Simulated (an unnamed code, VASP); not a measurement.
# SnTeO4: VASP beside the unnamed code

Contents of INCAR:

```
SYSTEM = SnTeO4
PREC = Accurate ; ENCUT = 520
EDIFF = 1E-7 ; ISMEAR = 0
SIGMA = 0.1 ; LREAL = .False.
LASPH = .True. ; NELM = 100
ALGO = Normal ; ISIF = 2
LWAVE = .False. ; LCHARG = .False.
GGA = PE ; NBANDS = 31
```

File KPOINTS:

```
Automatic mesh
0
Gamma
  4 4 4
  0 0 0
```

POSCAR

```
SnTeO4
1.0
   -3.2508972200      3.2508972200      2.9380794500
    3.2508972200     -3.2508972200      2.9380794500
    3.2508972200      3.2508972200     -2.9380794500
Sn Te O
1 1 4
Direct
    0.0000000000      0.0000000000      0.0000000000
    0.5000000000      0.5000000000      0.0000000000
    0.9269653600      0.4269653600      0.8539307100
    0.5730346400      0.0730346400      0.1460692900
    0.0730346400      0.9269653600      0.5000000000
    0.4269653600      0.5730346400      0.5000000000
```

Input for the unnamed code:

```yaml
crystal:
  lattice:
    - [-3.25089722, 3.25089722, 2.93807945]
    - [3.25089722, -3.25089722, 2.93807945]
    - [3.25089722, 3.25089722, -2.93807945]
  atoms:
    - { symbol: Sn, position: [0.0, 0.0, 0.0] }
    - { symbol: Te, position: [0.5, 0.5, 0.0] }
    - { symbol: O, position: [0.92696536, 0.42696536, 0.85393071] }
    - { symbol: O, position: [0.57303464, 0.07303464, 0.14606929] }
    - { symbol: O, position: [0.07303464, 0.92696536, 0.5] }
    - { symbol: O, position: [0.42696536, 0.57303464, 0.5] }
basis:
  ecutwfc: 420
kpoints:
  mp_grid: { grid: [4, 4, 4] }
hamiltonian:
  xc: pbe
scf:
  occupations: { method: gaussian, width: 0.1 }
  lower_state_search: "off"
output:
  forces: true
  stress: true
  eigenvalues: true
```

Change from the starting cell: species swapped into the Zr4FeCo type (I422, No. 97).

Alike in both runs: task single point; functional PBE; k mesh 4 × 4 × 4; occupations gaussian, width 0.1 eV; no spin polarisation.

|  | VASP | unnamed code |
| --- | --- | --- |
| version | VASP 6.6.1 | unnamed code |
| potentials or method | VASP PAW PBE potentials, release 64 (Sn_d, Te, O) | scalar-relativistic, plane waves, PAW |
| plane-wave cutoff (eV) | 520 | 420 |
| valence electrons in the cell | 44 | 54 |

```tsv
	VASP	unnamed code	unnamed code less VASP
gap on the k mesh at the Fermi level (eV)	none	none	-
pressure (GPa)	-18.5	-18.4	+0.12
traceless stress, the component that is largest in VASP (GPa)	14.67	14.76	+0.081
rms of the force components (eV/Å)	0.365	0.365	+0.0005
```

Atom by atom the forces differ by 0.000 eV/Å (rms over components). A gap of «none» marks a metal or a gap that the smearing closes. With one functional, cell and mesh, what is left measures potentials, basis and numerics. VASP's potentials hold 44 valence electrons a cell and the unnamed code's 54, so a difference there can come from the potentials and not from the codes.

The k mesh is coarse, so the values compare programs but aren't converged. Spin-orbit coupling is off throughout.

Run times:

|  | VASP | unnamed code |
| --- | --- | --- |
| wall time | not given | 2.2 s |
| run on | 1 core | 1 thread |
| processor | Intel Xeon 6975P-C (Granite Rapids) | Intel Xeon 6975P-C (Granite Rapids) |
| launch command | `mpirun -np 1 vasp_std > vasp.out` | `dft run input.yaml --threads 1 --pin off --max-ram 2560MiB --backend cpu --events-out ev --progress --plain --runs-dir out` |

Each run was timed once on a shared host, so it is rough. A run may also have computed things that aren't shown. The unnamed code was a development build.
